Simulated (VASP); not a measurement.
# GaP: elastic constants with PBE

Crystal: GaP.

```
Ga P
1.0
     0.00000    2.72525    2.72525
     2.72525    0.00000    2.72525
     2.72525    2.72525    0.00000
Ga P
1 1
Direct
  0.00000 0.00000 0.00000
  0.75000 0.75000 0.75000
```

```json
{"Program": "VASP 6.6.1", "Task": "elastic constants", "Functional": "PBE", "Potentials or basis": "VASP PAW PBE potentials, release 64 (Ga_d, P)", "Cutoff": "600 eV", "k mesh": "6 × 6 × 6", "Occupations": "fermi-dirac, width 0.05 eV", "Spin": "no spin polarisation", "Dipole correction": "no", "Ions in elastic constants": "relaxed", "Further INCAR settings": "ALGO = Normal; EDIFF = 1e-08; IBRION = 6; POTIM = 0.015; NSW = 1; ISIF = 3"}
```

| Quantity | Value |
| --- | --- |
| Elastic constants C11, C12, C44 | 137, 63, 67 GPa |
| Voigt bulk modulus | 88 GPa |
| Highest phonon frequency at Γ, LO-TO splitting left out | 357 cm⁻¹ |

Phonon frequencies in cm⁻¹ (negative: imaginary):
```
              q point        frequencies
(0.000, 0.000, 0.000)  0 0 0 357 357 357
```

Elastic tensor in Voigt notation (GPa, in the Cartesian axes of the cell as first typed):
```
137  63  63   0   0   0
 63 137  63   0   0   0
 63  63 137   0   0   0
  0   0   0  67   0   0
  0   0   0   0  67   0
  0   0   0   0   0  67
```

Clamped-ion elastic tensor (GPa):
```
137  63  63   0   0   0
 63 137  63   0   0   0
 63  63 137   0   0   0
  0   0   0  91   0   0
  0   0   0   0  91   0
  0   0   0   0   0  91
```

Wall time 9.4 min on 1 thread of AMD EPYC 7R43 64-Core Processor (Zen 3) (shared host), peak memory 0.19 GiB.

Pressure term: the cell is under a pressure of 2.5 GPa, the mean of the first three numbers on OUTCAR's first "in kB" line. By the convention of its IBRION = 6 tables, VASP leaves the pressure out of the nine constants of the upper-left block (C11, C12, …, C33). The slopes of stress against strain, which give the moduli and decide stability, include it. So 2.5 GPa was added to those nine, and the others, such as C44, are unchanged. That makes C11 137 GPa in place of 134, and the Voigt bulk modulus 88 GPa in place of 85.

Caveat: the cell is under stress, which shifts elastic constants.
